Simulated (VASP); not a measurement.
Write the native input for VASP 6.6.1 that does the following.

```
Task                   : single point
Functional             : PBE
Potentials or basis    : VASP PAW PBE potentials, release 64 (Zn, Pb_d)
Cutoff                 : 520 eV
k mesh                 : 6 × 6 × 2
Occupations            : gaussian, width 0.1 eV
Spin                   : no spin polarisation
Dipole correction      : no
Further INCAR settings : ALGO = Normal; EDIFF = 1e-06; NBANDS = 47
```

The structure of Zn2Pb lies in POSCAR:

```
Zn2Pb
1.0
    3.0664113900      0.0000000000      0.0000000000
   -1.5332056900      2.6555901600      0.0000000000
    0.0000000000      0.0000000000     14.8986148000
Zn Pb
4 2
Direct
    0.0000000000      0.0000000000      0.7128624800
    0.0000000000      0.0000000000      0.2871375200
    0.3333333300      0.6666666700      0.4290458400
    0.6666666700      0.3333333300      0.5709541600
    0.3333333300      0.6666666700      0.8924930500
    0.6666666700      0.3333333300      0.1075069500
```

The cell was generated, and may not be a known phase.

One way to write it, as run:

INCAR

```
  PREC = Accurate
  ENCUT = 520
  EDIFF = 1E-6
  ISMEAR = 0
  SIGMA = 0.1
  LREAL = False
  LASPH = True
  NELM = 100
  ALGO = Normal
  ISIF = 2
  LWAVE = False
  LCHARG = False
  GGA = PE
  NBANDS = 47
```

KPOINTS

```
regular mesh
0
Gamma
  6 6 2
```

Potentials or basis: VASP PAW PBE potentials, release 64 (Zn, Pb_d).

Command:

```console
$ cat potpaw_PBE.64/Zn/POTCAR potpaw_PBE.64/Pb_d/POTCAR > POTCAR
$ mpirun -np 1 vasp_std > vasp.out
```

Results of the run:

```yaml
Pressure: 5.2 GPa
Largest_force: 0.341 eV/Å
Band_gap_on_the_k_mesh: zero (bands 38 and 39 overlap by 3.33 eV)
```

Caveat: the k points lie up to 0.39 Å⁻¹ apart, too coarse for converged energies and pressures of a metal; spin-orbit coupling is left out, which moves the levels of the heavy elements.

Wall time 49 s on 1 thread of AMD EPYC 9R45 96-Core Processor (Zen 5) (shared host), peak memory 0.23 GiB.
